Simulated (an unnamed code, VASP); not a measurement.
**BaTiO3: VASP beside the unnamed code**

The input INCAR:

```
SYSTEM = BaTiO3
  PREC = Accurate
  ENCUT = 520
  EDIFF = 1E-8
  ISMEAR = -1
  SIGMA = 0.05
  LREAL = .FALSE.
  LASPH = .TRUE.
  NELM = 100
  ALGO = Normal
  ISIF = 2
  LWAVE = .FALSE.
  LCHARG = .FALSE.
  GGA = PE
  LEFG = .TRUE.
  NBANDS = 28
```

KPOINTS

```
regular mesh
0
G
  8 8 8
  0 0 0
```

The input POSCAR:

```
BaTiO3
1.0
    4.0073000000      0.0000000000      0.0000000000
    0.0000000000      4.0073000000      0.0000000000
    0.0000000000      0.0000000000      3.8870810000
Ba Ti O
1 1 3
Direct
    0.5000000000      0.5000000000      0.5000000000
    0.0000000000      0.0000000000      0.0000000000
    0.5000000000      0.0000000000      0.0000000000
    0.0000000000      0.5000000000      0.0000000000
    0.0000000000      0.0000000000      0.5000000000
```

Input for the unnamed code:

```yaml
crystal:
  lattice:
    - [4.0073, 0.0, 0.0]
    - [0.0, 4.0073, 0.0]
    - [0.0, 0.0, 3.887081]
  atoms:
    - { symbol: Ba, position: [0.5, 0.5, 0.5] }
    - { symbol: Ti, position: [0.0, 0.0, 0.0] }
    - { symbol: O, position: [0.5, 0.0, 0.0] }
    - { symbol: O, position: [0.0, 0.5, 0.0] }
    - { symbol: O, position: [0.0, 0.0, 0.5] }
kpoints:
  mp_grid: { grid: [8, 8, 8] }
scf:
  occupations: { method: fermi_dirac, width: 0.05 }
hamiltonian:
  xc: pbe
  pseudopotentials: { kind: all_electron, datasets: crystal }
output:
  forces: true
  stress: true
  eigenvalues: true
  efg: { contact_densities: true }
```

Change from the starting cell: zz strain of -3 %, crystal datasets.

Alike in both runs: task electric field gradients; functional PBE; k mesh 8 × 8 × 8; occupations fermi-dirac, width 0.05 eV; no spin polarisation.

```csv
,VASP,unnamed code
version,VASP 6.6.1,unnamed code
potentials or method,"VASP PAW PBE potentials, release 64 (Ba_sv, Ti_sv, O), cutoff 520 eV","all-electron PAW with datasets made for the crystal, scalar-relativistic"
```

|  | VASP | unnamed code | unnamed code less VASP |
| --- | --- | --- | --- |
| pressure (GPa) | 9.2 | 7.3 | -1.97 |
| traceless stress, the component that is largest in VASP (GPa) | 4.70 | 4.55 | -0.153 |
| size of Vzz on the site where it differs most (V/Å²) | 2.9 | 2.3 | -0.62 |

The unnamed code ran all-electron here, and VASP with PAW potentials.

Spin-orbit coupling is off throughout.

How long it took:

|  | VASP | unnamed code |
| --- | --- | --- |
| wall time | not given | 26 s |
| run on | 1 core | 2 threads |
| processor | Intel Xeon 6975P-C (Granite Rapids) | Arm Neoverse V1 |
| launch command | `mpirun -np 1 vasp_std > vasp.out` | `dft run input.yaml --threads 2 --pin off --max-ram 6144MiB --backend cpu --events-out ev --progress --plain --runs-dir out` |

Each time is that of a single run on a shared host, so it is rough. A run may also have computed things that aren't shown. The unnamed code was a development build.
